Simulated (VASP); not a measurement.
# GaAs (F-43m) in VASP: notebook

The runs below take GaAs through single point, with LDA.

All numbers are computed with VASP 6.6.1; they aren't measurements. Logs are shortened: lines on timing, memory, paths and dates and some standing lists are left out, and cuts for length are marked.

**1. The cell of the first run**

It takes space group F-43m (No. 216, cubic). The conventional cell has a = 5.603 Å, b = 5.603 Å, c = 5.603 Å, α = 90.00°, β = 90.00°, γ = 90.00°. Ga (site symmetry -43m) has 4 As at 2.43 Å within 3.2 Å. Within 3.2 Å of As (site symmetry -43m) lie 4 Ga at 2.43 Å.

**2. Single point, LDA**

Contents of INCAR:

```
ALGO     = Normal         # electronic algorithm
EDIFF    = 1E-6           # SCF threshold, eV
ENCUT    = 500            # plane-wave cutoff, eV
GGA      = CA             # functional
GGA_COMPAT= F            
ISIF     = 2              # what is computed and relaxed
ISMEAR   = 0              # smearing method
LASPH    = T              # aspherical terms in the spheres
LCHARG   = F              # write CHGCAR
LREAL    = F              # projectors in reciprocal space
LWAVE    = F              # write WAVECAR
NBANDS   = 16             # bands
NELM     = 120            # most SCF steps
PREC     = Accurate       # precision mode
SIGMA    = 0.1            # smearing width, eV
```

Contents of KPOINTS:

```
k-points
0
Gamma
  12 12 12
```

Contents of POSCAR:

```
GaAs
1.0
    0.0000000000      2.8016907955      2.8016907955
    2.8016907955      0.0000000000      2.8016907955
    2.8016907955      2.8016907955      0.0000000000
Ga As
1 1
Direct
    0.0000000000      0.0000000000      0.0000000000
    0.7500000000      0.7500000000      0.7500000000
```

Potentials or basis: VASP PAW LDA potentials, release 64 (Ga_d, As).

Run with:

```
> cat potpaw_LDA.64/Ga_d/POTCAR potpaw_LDA.64/As/POTCAR > POTCAR
> mpirun -np 1 vasp_std > vasp.out
```

OUTCAR:

```text
EDIFF = 1E-6
   ENCUT = 500
   GGA = CA
   ISIF = 2
   ISMEAR = 0
   LASPH = T
   LREAL = F
   NELM = 120
   PREC = Accurate

 ion  position               nearest neighbor table
   1  0.000  0.000  0.000-   2 2.43   2 2.43   2 2.43   2 2.43
   2  0.750  0.750  0.750-   1 2.43   1 2.43   1 2.43   1 2.43

  LATTYP: Found a face centered cubic cell.
 ALAT       =     5.6033815910

  Lattice vectors:

 A1 = (   0.0000000000,   2.8016907955,   2.8016907955)
 A2 = (   2.8016907955,   0.0000000000,   2.8016907955)
 A3 = (   2.8016907955,   2.8016907955,   0.0000000000)

Analysis of symmetry for initial positions (statically):
=====================================================================
 Subroutine PRICEL returns:
 Original cell was already a primitive cell.

 Routine SETGRP: Setting up the symmetry group for a
 face centered cubic supercell.

 Subroutine GETGRP returns: Found 24 space group operations
 (whereof 24 operations were pure point group operations)
 out of a pool of 48 trial point group operations.

The static configuration has the point symmetry T_d .

Analysis of symmetry for dynamics (positions and initial velocities):
=====================================================================
 Subroutine PRICEL returns:
 Original cell was already a primitive cell.

 Routine SETGRP: Setting up the symmetry group for a
 face centered cubic supercell.

 Subroutine GETGRP returns: Found 24 space group operations
 (whereof 24 operations were pure point group operations)
 out of a pool of 48 trial point group operations.

The dynamic configuration has the point symmetry T_d .

 Subroutine INISYM returns: Found 24 space group operations
 (whereof 24 operations are pure point group operations),
 and found     1 'primitive' translations

----------------------------------------------------------------------------------------

                                     Primitive cell

  volume of cell :      43.9836

  direct lattice vectors                    reciprocal lattice vectors
     0.000000000  2.801690795  2.801690795    -0.178463662  0.178463662  0.178463662
     2.801690795  0.000000000  2.801690795     0.178463662 -0.178463662  0.178463662
     2.801690795  2.801690795  0.000000000     0.178463662  0.178463662 -0.178463662

  length of vectors
     3.962189121  3.962189121  3.962189121     0.309108130  0.309108130  0.309108130

  position of ions in fractional coordinates (direct lattice)
     0.000000000  0.000000000  0.000000000
     0.750000000  0.750000000  0.750000000

  ion indices of the primitive-cell ions
   primitive index   ion index
                 1           1
                 2           2

----------------------------------------------------------------------------------------

 KPOINTS: k-points

Automatic generation of k-mesh.
 Grid dimensions read from file:
 generate k-points for:   12   12   12

 Generating k-lattice:

  Cartesian coordinates                     Fractional coordinates (reciprocal lattice)
    -0.014871972  0.014871972  0.014871972     0.083333333  0.000000000  0.000000000
     0.014871972 -0.014871972  0.014871972     0.000000000  0.083333333  0.000000000
     0.014871972  0.014871972 -0.014871972     0.000000000  0.000000000  0.083333333

  Length of vectors
     0.025759011  0.025759011  0.025759011

  Shift w.r.t. Gamma in fractional coordinates (k-lattice)
     0.000000000  0.000000000  0.000000000

 Subroutine IBZKPT returns following result:
 ===========================================

 Found     72 irreducible k-points:

 Following reciprocal coordinates:
            Coordinates               Weight
  0.000000  0.000000  0.000000      1.000000
  0.083333  0.000000  0.000000      8.000000
  0.166667  0.000000  0.000000      8.000000
  0.250000  0.000000  0.000000      8.000000
  0.333333  0.000000  0.000000      8.000000
  0.416667  0.000000  0.000000      8.000000
[... 16 lines left out ...]
  0.500000  0.166667  0.000000     24.000000
 -0.416667  0.166667  0.000000     24.000000
 [... further k-points ...]
   k-points           NKPTS =     72   k-points in BZ     NKDIM =     72   number of bands    NBANDS=     16
   number of dos      NEDOS =    301   number of ions     NIONS =      2
   total plane-waves  NPLWV =  27000
   dimension x,y,z NGX =    30 NGY =   30 NGZ =   30
   dimension x,y,z NGXF=    60 NGYF=   60 NGZF=   60
   ions per type =               1   1
   NGX,Y,Z   is equivalent  to a cutoff of  12.59, 12.59, 12.59 a.u.
   NGXF,Y,Z  is equivalent  to a cutoff of  25.17, 25.17, 25.17 a.u.
 SYSTEM =  unknown system
   PREC   = accura    normal or accurate (medium, high low for compatibility)
   ISTART =      0    job   : 0-new  1-cont  2-samecut
   ICHARG =      2    charge: 1-file 2-atom 10-const
   ISPIN  =      1    spin polarized calculation?
   LNONCOLLINEAR =      F non collinear calculations
   LSORBIT =      F    spin-orbit coupling
   LASPH  =      T    aspherical Exc in radial PAW
   ENCUT  =  500.0 eV  36.75 Ry    6.06 a.u.   7.22  7.22  7.22*2*pi/ulx,y,z
   NELM   =    120;   NELMIN=  2; NELMDL= -5     # of ELM steps
   EDIFF  = 0.1E-05   stopping-criterion for ELM
   LREAL  =      F    real-space projection
   EDIFFG = 0.1E-04   stopping-criterion for IOM
   NSW    =      0    number of steps for IOM
   IBRION =     -1    ionic relax: 0-MD 1-quasi-New 2-CG
   NFREE  =      0    steps in history (QN), initial steepest desc. (CG)
   ISIF   =      2    stress and relaxation
   ISYM   =      2    0-nonsym 1-usesym 2-fastsym
   POTIM  = 0.5000    time-step for ionic-motion
   TEBEG  =    0.0;   TEEND  =   0.0 temperature during run
   PSTRESS=    0.0 pullay stress
   NELECT =      18.0000    total number of electrons
   NUPDOWN=      -1.0000    fix difference up-down
   EMIN   =  10.00;   EMAX   =-10.00  energy-range for DOS
   EFERMI =   0.00;   METHOD = LEGACY
   ISMEAR =     0;   SIGMA  =   0.10  broadening in eV -4-tet -1-fermi 0-gaus
   EFERMI_NEDOS =   21; number of points for ismear=-14 and -15
   IALGO  =     38    algorithm
   IMIX   =      4    mixing-type and parameters
     AMIX     =   0.40;   BMIX     =  1.00
     AMIX_MAG =   1.60;   BMIX_MAG =  1.00
  volume/ion in A,a.u.               =      21.99       148.41
  Fermi-wavevector in a.u.,A,eV,Ry     =   1.215445  2.296859 20.099990  1.477308
  Thomas-Fermi vector in A             =   2.350832
   LORBIT       =      0    0 simple, 1 ext, 2 COOP (PROOUT), +10 PAW based schemes
   GGA     = CA    functional components
   LHFCALC =     F    Hartree Fock is set to
   AEXX    =    0.0000 exact exchange contribution
   IVDW    =     0    specifies the selected vdW correction
   LEPSILON=     F    determine dielectric tensor
   LRPA    =     F    only Hartree local field effects (RPA)
 non-spin polarized calculation
 Gauss-broadening in eV      SIGMA  =   0.10
  energy-cutoff  :      500.00
  volume of cell :       43.98
 maximum number of plane-waves:      1139
 NGX is ok and might be reduce to    30

 number of electron      18.0000013 magnetization

 Free energy of the ion-electron system (eV)
  ---------------------------------------------------
  ext. energy  EPLUGINS =         0.00000000
  ---------------------------------------------------
  free energy    TOTEN  =        -9.64197154 eV

  energy without entropy =       -9.64197146  energy(sigma->0) =       -9.64197150

 E-fermi :   4.3369     XC(G=0): -10.0314

 val. band max:        4.0595316566   @ k =   0.0000   0.0000   0.0000
 cond. band min:       4.5949183295   @ k =   0.0000   0.0000   0.0000
 fundamental gap:      0.5353866729
 Fermi energy:         4.3368975237

 k-point     1 :       0.0000    0.0000    0.0000
  band No.  band energies     occupation
      1     -10.9184      2.00000
      2     -10.9184      2.00000
      3     -10.9184      2.00000
      4     -10.8336      2.00000
      5     -10.8336      2.00000
      6      -8.9002      2.00000
[... 8 lines left out ...]
     15      14.2986      0.00000
     16      14.2986      0.00000

 k-point     2 :       0.0833    0.0000    0.0000
  band No.  band energies     occupation
      1     -10.9253      2.00000
      2     -10.9167      2.00000
      3     -10.9167      2.00000
      4     -10.8337      2.00000
      5     -10.8337      2.00000
      6      -8.8153      2.00000
[... 8 lines left out ...]
     15      13.7027      0.00000
     16      13.7027      0.00000

 k-point     3 :       0.1667    0.0000    0.0000
  band No.  band energies     occupation
      1     -10.9429      2.00000
      2     -10.9120      2.00000
      3     -10.9120      2.00000
      4     -10.8338      2.00000
      5     -10.8338      2.00000
      6      -8.5676      2.00000
[... 8 lines left out ...]
     15      13.1269      0.00000
     16      13.1269      0.00000

 k-point     4 :       0.2500    0.0000    0.0000
  band No.  band energies     occupation
      1     -10.9650      2.00000
      2     -10.9063      2.00000
      3     -10.9063      2.00000
      4     -10.8333      2.00000
      5     -10.8333      2.00000
      6      -8.1807      2.00000
[... 8 lines left out ...]
     15      13.1086      0.00000
     16      13.1086      0.00000
[... 324 lines left out ...]
 k-point    22 :       0.4167    0.1667    0.0000
  band No.  band energies     occupation
      1     -11.0014      2.00000
      2     -10.8941      2.00000
      3     -10.8900      2.00000
      4     -10.8410      2.00000
      5     -10.8270      2.00000
      6      -7.2932      2.00000
[... 8 lines left out ...]
     15      15.0309      0.00000
     16      15.9467      0.00000

 k-point    23 :       0.5000    0.1667    0.0000
  band No.  band energies     occupation
      1     -11.0086      2.00000
      2     -10.8933      2.00000
      3     -10.8887      2.00000
      4     -10.8378      2.00000
      5     -10.8280      2.00000
      6      -6.9175      2.00000
[... 8 lines left out ...]
     15      15.6378      0.00000
     16      16.0383      0.00000

 k-point    24 :      -0.4167    0.1667    0.0000
  band No.  band energies     occupation
      1     -11.0086      2.00000
      2     -10.8936      2.00000
      3     -10.8897      2.00000
      4     -10.8346      2.00000
      5     -10.8307      2.00000
      6      -6.8559      2.00000
[... 8 lines left out ...]
     15      14.4883      0.00000
     16      15.1638      0.00000

 [... further k-points ...]

------------------------ aborting loop because EDIFF is reached ----------------------------------------

  FORCE on cell =-STRESS in cart. coord.  units (eV):
  Direction    XX          YY          ZZ          XY          YZ          ZX
  --------------------------------------------------------------------------------------
  -------------------------------------------------------------------------------------
  Total        0.0850918      0.0850918      0.0850918      0.0000000      0.0000000      0.0000000
  in kB        3.0996136      3.0996136      3.0996136      0.0000000      0.0000000      0.0000000
  external PRESSURE =       3.0996136 kB  Pullay stress =       0.0000000 kB

 VOLUME and BASIS-vectors are now :
 -----------------------------------------------------------------------------
  energy-cutoff  :      500.00
  volume of cell :       43.98
      direct lattice vectors                 reciprocal lattice vectors
     0.000000000  2.801690795  2.801690795    -0.178463662  0.178463662  0.178463662
     2.801690795  0.000000000  2.801690795     0.178463662 -0.178463662  0.178463662
     2.801690795  2.801690795  0.000000000     0.178463662  0.178463662 -0.178463662

 POSITION                                       TOTAL-FORCE (eV/Angst)
 -----------------------------------------------------------------------------------
      0.00000      0.00000      0.00000         0.000000      0.000000     -0.000000
      4.20254      4.20254      4.20254        -0.000000     -0.000000      0.000000
 -----------------------------------------------------------------------------------
    total drift:                                0.000000      0.000000      0.000000

  FREE ENERGIE OF THE ION-ELECTRON SYSTEM (eV)
  ---------------------------------------------------
  free  energy   TOTEN  =        -9.6419715420 eV

  energy  without entropy=       -9.6419714553  energy(sigma->0) =       -9.64197150
```

It took 36 s on 1 thread of Intel Xeon (Emerald Rapids), shared host; peak memory 0.18 GiB.

What came out:

```
Free energy            : -9.6420 eV
Pressure               : 0.3 GPa
Band gap on the k mesh : 0.54 eV
```

Caveat: semilocal functionals underestimate gaps, and a narrow one can read as zero. A k mesh can miss the band edges.

**3. Single point, LDA**

Contents of INCAR:

```
SYSTEM = GaAs
PREC = Accurate ; ENCUT = 500
EDIFF = 1E-6 ; ISMEAR = 0
SIGMA = 0.02 ; LREAL = .False.
LASPH = .True. ; NELM = 120
ALGO = Normal ; ISIF = 2
LWAVE = .False. ; LCHARG = .True.
GGA = CA ; LELF = .True.
LVHAR = .True. ; NBANDS = 16
GGA_COMPAT = .False.
```

Contents of KPOINTS:

```
regular mesh
0
Gamma
  12 12 12
  0 0 0
```

POSCAR is that of step 2.

Potentials or basis: VASP PAW LDA potentials, release 64 (Ga_d, As).

Run with:

```
> cat potpaw_LDA.64/Ga_d/POTCAR potpaw_LDA.64/As/POTCAR > POTCAR
> mpirun -np 1 vasp_std > vasp.out
```

Wall time 52 s (1 thread of Intel Xeon (Emerald Rapids), shared host); peak memory 0.18 GiB.

Results (log left out):

* Free energy: -9.6420 eV
* Pressure: 0.3 GPa
* Band gap on the k mesh: 0.54 eV

Levels at points of the mesh, in eV from the valence-band top:
| k point | band 6 | band 7 | band 8 | band 9 | band 10 | band 11 | band 12 | band 13 |
| --- | --- | --- | --- | --- | --- | --- | --- | --- |
| (0.00, 0.00, 0.00) | -12.96 | 0.00 | 0.00 | 0.00 | 0.54 | 3.68 | 3.68 | 3.68 |
| (0.50, 0.00, 0.00) | -11.11 | -6.84 | -1.19 | -1.19 | 0.94 | 4.59 | 4.59 | 7.59 |
| (0.50, 0.50, 0.00) | -10.34 | -7.00 | -2.79 | -2.79 | 1.29 | 1.54 | 10.26 | 10.26 |

Caveat: semilocal functionals underestimate gaps, and a narrow one can read as zero. A k mesh can miss the band edges.
